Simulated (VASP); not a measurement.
# TlCl (Pm-3m) in VASP: G0W0 quasiparticle levels with PBE

Aim: the G0W0 quasiparticle levels of TlCl with PBE.

All numbers are computed with VASP 6.6.1; they aren't measurements. Logs are shortened: lines on timing, memory, paths and dates and some standing lists are left out, and cuts for length are marked.

**1. The cell of the first run**

It takes space group Pm-3m (No. 221, cubic). Conventional cell: a = 3.794 Å, b = 3.794 Å, c = 3.794 Å, α = 90.00°, β = 90.00°, γ = 90.00°. Tl (site symmetry m-3m) has 8 Cl at 3.29 Å and 6 Tl at 3.79 Å within 4.3 Å. Within 4.3 Å of Cl (site symmetry m-3m) lie 8 Tl at 3.29 Å and 6 Cl at 3.79 Å.

**2. G0W0 quasiparticle levels, PBE**

File POSCAR:

```
TlCl
1.0
    3.7936346894      0.0000000000      0.0000000000
    0.0000000000      3.7936346894      0.0000000000
    0.0000000000      0.0000000000      3.7936346894
Tl Cl
1 1
Direct
    0.0000000000      0.0000000000      0.0000000000
    0.5000000000      0.5000000000      0.5000000000
```

File INCAR.step1:

```
SYSTEM = TlCl
PREC = Accurate ; ENCUT = 500
EDIFF = 1E-8 ; ISMEAR = 0
SIGMA = 0.01 ; LREAL = .FALSE.
LASPH = .TRUE. ; NELM = 60
ALGO = Normal ; LWAVE = .TRUE.
LCHARG = .FALSE. ; GGA = PE
```

File INCAR.step2:

```
SYSTEM = TlCl
PREC = Accurate ; ENCUT = 500
EDIFF = 1E-8 ; ISMEAR = 0
SIGMA = 0.01 ; LREAL = .FALSE.
LASPH = .TRUE. ; NELM = 1
ALGO = Exact ; LWAVE = .TRUE.
LCHARG = .FALSE. ; GGA = PE
NBANDS = 238 ; LOPTICS = .TRUE.
ISTART = 1
```

File INCAR.step3:

```
SYSTEM = TlCl
PREC = Accurate ; ENCUT = 500
EDIFF = 1E-8 ; ISMEAR = 0
SIGMA = 0.01 ; LREAL = .FALSE.
LASPH = .TRUE. ; ALGO = EVGW0
LWAVE = .FALSE. ; LCHARG = .FALSE.
GGA = PE ; NELMGW = 1
NBANDS = 238 ; ENCUTGW = 150.0
NOMEGA = 96 ; PRECFOCK = Fast
ISTART = 1 ; NBANDSGW = 19
OMEGAMAX = 20
```

File KPOINTS:

```
regular mesh
0
G
  4 4 4
  0 0 0
```

Potentials or basis: VASP PAW PBE potentials, release 64 (Tl_d_GW, Cl_GW).

Launch:

```console
$ cat potpaw_PBE.64/Tl_d_GW/POTCAR potpaw_PBE.64/Cl_GW/POTCAR > POTCAR
$ cp INCAR.step1 INCAR
$ mpirun -np 1 vasp_std > vasp.out
$ cp INCAR.step2 INCAR
$ mpirun -np 1 vasp_std > vasp.out
$ cp INCAR.step3 INCAR
$ mpirun -np 1 vasp_std > vasp.out
```

OUTCAR:

```text
SYSTEM = TlCl
   PREC = Accurate
   ENCUT = 500
   EDIFF = 1E-8
   ISMEAR = 0
   LREAL = .FALSE.
   LASPH = .TRUE.
   GGA = PE
   NELMGW = 1
   ENCUTGW = 150.0
   PRECFOCK = Fast
   ISTART = 1

 ion  position               nearest neighbor table
   1  0.000  0.000  0.000-
   2  0.500  0.500  0.500-

  LATTYP: Found a simple cubic cell.
 ALAT       =     3.7936346894

  Lattice vectors:

 A1 = (   3.7936346894,   0.0000000000,   0.0000000000)
 A2 = (   0.0000000000,   3.7936346894,   0.0000000000)
 A3 = (   0.0000000000,   0.0000000000,   3.7936346894)

Analysis of symmetry for initial positions (statically):
=====================================================================
 Subroutine PRICEL returns:
 Original cell was already a primitive cell.

 Routine SETGRP: Setting up the symmetry group for a
 simple cubic supercell.

 Subroutine GETGRP returns: Found 48 space group operations
 (whereof 48 operations were pure point group operations)
 out of a pool of 48 trial point group operations.

The static configuration has the point symmetry O_h .

Analysis of symmetry for dynamics (positions and initial velocities):
=====================================================================
 Subroutine PRICEL returns:
 Original cell was already a primitive cell.

 Routine SETGRP: Setting up the symmetry group for a
 simple cubic supercell.

 Subroutine GETGRP returns: Found 48 space group operations
 (whereof 48 operations were pure point group operations)
 out of a pool of 48 trial point group operations.

The dynamic configuration has the point symmetry O_h .

 Subroutine INISYM returns: Found 48 space group operations
 (whereof 48 operations are pure point group operations),
 and found     1 'primitive' translations

----------------------------------------------------------------------------------------

                                     Primitive cell

  volume of cell :      54.5967

  direct lattice vectors                    reciprocal lattice vectors
     3.793634689  0.000000000  0.000000000     0.263599445  0.000000000  0.000000000
     0.000000000  3.793634689  0.000000000     0.000000000  0.263599445  0.000000000
     0.000000000  0.000000000  3.793634689     0.000000000  0.000000000  0.263599445

  length of vectors
     3.793634689  3.793634689  3.793634689     0.263599445  0.263599445  0.263599445

  position of ions in fractional coordinates (direct lattice)
     0.000000000  0.000000000  0.000000000
     0.500000000  0.500000000  0.500000000

  ion indices of the primitive-cell ions
   primitive index   ion index
                 1           1
                 2           2

----------------------------------------------------------------------------------------

 KPOINTS: regular mesh

Automatic generation of k-mesh.
 Grid dimensions read from file:
 generate k-points for:    4    4    4

 Generating k-lattice:

  Cartesian coordinates                     Fractional coordinates (reciprocal lattice)
     0.065899861  0.000000000  0.000000000     0.250000000  0.000000000  0.000000000
     0.000000000  0.065899861  0.000000000     0.000000000  0.250000000  0.000000000
     0.000000000  0.000000000  0.065899861     0.000000000  0.000000000  0.250000000

  Length of vectors
     0.065899861  0.065899861  0.065899861

  Shift w.r.t. Gamma in fractional coordinates (k-lattice)
     0.000000000  0.000000000  0.000000000

 Subroutine IBZKPT returns following result:
 ===========================================

 Found     10 irreducible k-points:

 Following reciprocal coordinates:
            Coordinates               Weight
  0.000000  0.000000  0.000000      1.000000
  0.250000  0.000000  0.000000      6.000000
  0.500000  0.000000  0.000000      3.000000
  0.250000  0.250000  0.000000     12.000000
  0.500000  0.250000  0.000000     12.000000
  0.500000  0.500000  0.000000      3.000000
  0.250000  0.250000  0.250000      8.000000
  0.500000  0.250000  0.250000     12.000000
  0.500000  0.500000  0.250000      6.000000
  0.500000  0.500000  0.500000      1.000000
   k-points           NKPTS =     10   k-points in BZ     NKDIM =     64   number of bands    NBANDS=    238
   number of dos      NEDOS =    301   number of ions     NIONS =      2
   total plane-waves  NPLWV =  21952
   dimension x,y,z NGX =    28 NGY =   28 NGZ =   28
   dimension x,y,z NGXF=    56 NGYF=   56 NGZF=   56
   ions per type =               1   1
   NGX,Y,Z   is equivalent  to a cutoff of  12.27, 12.27, 12.27 a.u.
   NGXF,Y,Z  is equivalent  to a cutoff of  24.54, 24.54, 24.54 a.u.
 SYSTEM =  TlCl
   PREC   = accura    normal or accurate (medium, high low for compatibility)
   ISTART =      1    job   : 0-new  1-cont  2-samecut
   ICHARG =      0    charge: 1-file 2-atom 10-const
   ISPIN  =      1    spin polarized calculation?
   LNONCOLLINEAR =      F non collinear calculations
   LSORBIT =      F    spin-orbit coupling
   LASPH  =      T    aspherical Exc in radial PAW
   ENCUT  =  500.0 eV  36.75 Ry    6.06 a.u.   6.92  6.92  6.92*2*pi/ulx,y,z
   NELM   =     60;   NELMIN=  2; NELMDL=  0     # of ELM steps
   EDIFF  = 0.1E-07   stopping-criterion for ELM
   LREAL  =      F    real-space projection
   EDIFFG = 0.1E-06   stopping-criterion for IOM
   NSW    =      0    number of steps for IOM
   IBRION =     -1    ionic relax: 0-MD 1-quasi-New 2-CG
   NFREE  =      0    steps in history (QN), initial steepest desc. (CG)
   ISIF   =      0    stress and relaxation
   ISYM   =      3    0-nonsym 1-usesym 2-fastsym
   POTIM  = 0.5000    time-step for ionic-motion
   TEBEG  =    0.0;   TEEND  =   0.0 temperature during run
   PSTRESS=    0.0 pullay stress
   NELECT =      22.0000    total number of electrons
   NUPDOWN=      -1.0000    fix difference up-down
   EMIN   =  10.00;   EMAX   =-10.00  energy-range for DOS
   EFERMI =   0.00;   METHOD = LEGACY
   ISMEAR =     0;   SIGMA  =   0.01  broadening in eV -4-tet -1-fermi 0-gaus
   EFERMI_NEDOS =   21; number of points for ismear=-14 and -15
   IALGO  =     38    algorithm
   IMIX   =      4    mixing-type and parameters
     AMIX     =   0.40;   BMIX     =  1.00
     AMIX_MAG =   1.60;   BMIX_MAG =  1.00
  volume/ion in A,a.u.               =      27.30       184.22
  Fermi-wavevector in a.u.,A,eV,Ry     =   1.209187  2.285033 19.893537  1.462134
  Thomas-Fermi vector in A             =   2.344772
   LORBIT       =      0    0 simple, 1 ext, 2 COOP (PROOUT), +10 PAW based schemes
   GGA     = PE    functional components
   LHFCALC =     T    Hartree Fock is set to
   PRECFOCK=fast      Normal, Fast or Accurate (Low or Medium for compatibility)
   ENCUT4O =  -1.0   cutoff for four orbital integrals eV
   NKREDX  =     1    reduce k-point grid by
   NKREDY  =     1    reduce k-point grid by
   NKREDZ  =     1    reduce k-point grid by
   AEXX    =    1.0000 exact exchange contribution
   HFSCREEN=    0.0000 screening length (either q_TF or 0.3 A-1)
   HFSCREENC=   0.0000 screening length for correlation (either q_TF or 0.3 A-1)
   ENCUTFOCK=  -1.0 apply spherical cutoff to Coloumb kernel
   IVDW    =     0    specifies the selected vdW correction
   LEPSILON=     F    determine dielectric tensor
   LRPA    =     F    only Hartree local field effects (RPA)
   LRPAFORCE           =     F    calculate RPA forces
   ENCUTGW             = 150.0    cutoff for response function in eV
   ENCUTGWSOFT         = 120.0    soft cutoff for Coulomb kernel in GW response function in eV
   ENCUTLF             =  -1.0    cutoff for local field effects
   NELMGW              =     1    number of iterations in solving QP/BSE equation
   NELMHF              =     1    number of iterations in the inner HF iteration
   NKREDLFX            =     1    NKREDLFY  =   1   NKREDLFZ  =   1
 non-spin polarized calculation
 Gauss-broadening in eV      SIGMA  =   0.01
  energy-cutoff  :      500.00
  volume of cell :       54.60
 maximum number of plane-waves:      1406
 NGX is ok and might be reduce to    28
  NGX = 16; NGY = 16; NGZ = 16
   NGX = 13   NGY = 13   NGZ = 13
 maximum number of plane-waves:       251

 QP shifts <psi_nk| G(iteration)W_0 |psi_nk>: iteration 1
 for sc-GW calculations column KS-energies equals QP-energies in previous step
 and V_xc(KS)=  KS-energies - (<T + V_ion + V_H > + <T+V_H+V_ion>^1  + <V_x>^1)

 k-point   1 :       0.0000    0.0000    0.0000
  band No.  KS-energies  QP-energies   sigma(KS)   V_xc(KS)     V^pw_x(r,r')   Z            occupation Imag(sigma)

      1    -124.0113    -135.4689     -27.3373     -11.8243     -34.7104       0.7386       2.0000       0.4665
      2     -12.7722     -13.1797     -15.4092     -14.7699     -23.9413       0.6373       2.0000       1.1434
      3      -8.8065     -11.4657     -19.7110     -16.1412     -23.6302       0.7449       2.0000       0.1121
      4      -8.8065     -11.4657     -19.7110     -16.1412     -23.6302       0.7449       2.0000       0.1121
      5      -8.5381     -11.2435     -20.0388     -16.4525     -23.9737       0.7544       2.0000       0.1158
      6      -8.5381     -11.2435     -20.0388     -16.4525     -23.9737       0.7544       2.0000       0.1158
[... 11 lines left out ...]
     18      15.1265      15.8794     -10.2955     -11.2818      -4.9937       0.7634       0.0000      -0.4139
     19      15.1265      15.8794     -10.2955     -11.2818      -4.9937       0.7634       0.0000      -0.4139

 k-point   2 :       0.2500    0.0000    0.0000
  band No.  KS-energies  QP-energies   sigma(KS)   V_xc(KS)     V^pw_x(r,r')   Z            occupation Imag(sigma)

      1    -124.0114    -135.4298     -27.3373     -11.8249     -34.7104       0.7361       2.0000       0.4661
      2     -12.6378     -13.0347     -15.5841     -14.9429     -24.0848       0.6191       2.0000       1.0784
      3      -8.7983     -11.4618     -19.7282     -16.1563     -23.6466       0.7457       2.0000       0.1114
      4      -8.7125     -11.3818     -19.7823     -16.2188     -23.6968       0.7491       2.0000       0.1187
      5      -8.5840     -11.2789     -19.9664     -16.3889     -23.9177       0.7533       2.0000       0.1271
      6      -8.5840     -11.2789     -19.9664     -16.3889     -23.9177       0.7533       2.0000       0.1271
[... 11 lines left out ...]
     18      15.0847      15.8296     -10.2352     -11.2102      -4.9161       0.7640       0.0000      -0.3333
     19      15.2557      15.8401      -9.5659     -10.3117      -4.2311       0.7836       0.0000      -0.4543
[... 142 lines left out ...]
      1    -124.0114    -135.4173     -27.3373     -11.8251     -34.7103       0.7353       2.0000       0.4658
      2     -12.2739     -12.6815     -16.0554     -15.3939     -24.4239       0.6161       2.0000       0.9466
      3      -8.6752     -11.3538     -19.8111     -16.2484     -23.7846       0.7519       2.0000       0.1456
      4      -8.6752     -11.3538     -19.8111     -16.2484     -23.7846       0.7519       2.0000       0.1456
      5      -8.6475     -11.2891     -19.8155     -16.2941     -23.8183       0.7502       2.0000       0.1488
      6      -8.5806     -11.2668     -19.9606     -16.3898     -23.8565       0.7523       2.0000       0.1121
[... 11 lines left out ...]
     18      17.1882      18.1302     -10.7206     -11.9240      -4.9984       0.7827       0.0000      -0.6511
     19      17.4981      18.3043     -11.2098     -12.2605      -5.1125       0.7673       0.0000      -0.6324

 k-point  10 :       0.5000    0.5000    0.5000
  band No.  KS-energies  QP-energies   sigma(KS)   V_xc(KS)     V^pw_x(r,r')   Z            occupation Imag(sigma)

      1    -124.0113    -135.4826     -27.3372     -11.8245     -34.7103       0.7395       2.0000       0.4663
      2     -12.1623     -12.5382     -16.1374     -15.5167     -24.5137       0.6055       2.0000       0.9281
      3      -8.7437     -11.4133     -19.6875     -16.1400     -23.6900       0.7525       2.0000       0.1696
      4      -8.7437     -11.4133     -19.6875     -16.1400     -23.6900       0.7525       2.0000       0.1696
      5      -8.7437     -11.4133     -19.6875     -16.1400     -23.6900       0.7525       2.0000       0.1696
      6      -8.4595     -11.1590     -20.1188     -16.5438     -24.0051       0.7551       2.0000       0.1123
[... 11 lines left out ...]
     18      17.6973      18.5454     -11.3985     -12.5098      -5.2454       0.7632       0.0000      -0.6709
     19      17.6973      18.5454     -11.3985     -12.5098      -5.2454       0.7632       0.0000      -0.6709
```

It took 8.9 min on 1 thread of Intel Xeon Platinum 8488C (Sapphire Rapids), shared host; peak memory 0.74 GiB.

Results:

* Quasiparticle gap: 3.08 eV
* Least direct quasiparticle gap: 3.08 eV
* Band gap of the starting levels on the mesh: 1.99 eV
* Least direct gap of the starting levels on the mesh: 1.99 eV

Caveat: the k points lie up to 0.41 Å⁻¹ apart; bands, screening cutoff and mesh are small and nothing is extrapolated, so the quasiparticle values aren't converged; spin-orbit coupling is left out, which moves the levels of the heavy elements.
